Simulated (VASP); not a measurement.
# Ga3Ir2: single point with PBE

The system is Ga3Ir2.

```
Ga Ir
1.0
     4.68838    0.00000    0.00000
     0.00000    4.68838    0.00000
     0.00000    0.00000    4.68838
Ga Ir
3 2
Direct
  0.50000 0.00000 0.00000
  0.00000 0.50000 0.00000
  0.00000 0.00000 0.50000
  0.00000 0.00000 0.00000
  0.50000 0.50000 0.50000
```

The cell was generated, and may not be a known phase.

```yaml
Program: VASP 6.6.1
Task: single point
Functional: PBE
Potentials_or_basis: VASP PAW PBE potentials, release 64 (Ga_d, Ir)
Cutoff: 520 eV
k_mesh: 4 × 4 × 4
Occupations: gaussian, width 0.1 eV
Spin: collinear spin
Starting_moments: "[0.0, 0.0, 0.0, 1.0, 1.0] μB"
Dipole_correction: no
Further_INCAR_settings: ALGO = Normal; EDIFF = 1e-06; NBANDS = 40
```

| Property | Result |
| --- | --- |
| Pressure | 0.0 GPa |
| Net moment | 0.00 μB per cell |
| Valence electrons inside the program's atomic spheres | Ga 11.60; Ir 8.91, 7.70 |

Levels at points of the mesh, in eV from the Fermi level:
Spin up:
```
           k point  band 26  band 27  band 28  band 29  band 30  band 31  band 32  band 33
(0.00, 0.00, 0.00)    -0.90    -0.47    -0.47    -0.47    -0.06     2.87     2.87     3.95
(0.50, 0.00, 0.00)    -0.60    -0.59     0.36     1.18     1.18     2.55     2.87     3.22
(0.50, 0.50, 0.00)    -0.56    -0.39    -0.32    -0.32     0.97     2.06     2.06     4.10
(0.50, 0.50, 0.50)    -0.32    -0.32     0.13     0.13     0.13     0.92     0.92     0.92
```
Spin down:
```
           k point  band 26  band 27  band 28  band 29  band 30  band 31  band 32  band 33
(0.00, 0.00, 0.00)    -0.90    -0.47    -0.47    -0.47    -0.06     2.87     2.87     3.95
(0.50, 0.00, 0.00)    -0.60    -0.59     0.36     1.18     1.18     2.55     2.87     3.22
(0.50, 0.50, 0.00)    -0.56    -0.39    -0.32    -0.32     0.97     2.06     2.06     4.10
(0.50, 0.50, 0.50)    -0.32    -0.32     0.13     0.13     0.13     0.92     0.92     0.92
```

It took 2.2 min on 1 thread of Intel(R) Xeon(R) Platinum 8375C CPU @ 2.90GHz (Ice Lake), with other jobs on the host, peak memory 0.26 GiB.

Caveat: spin-orbit coupling is left out, which moves the levels of the heavy elements.
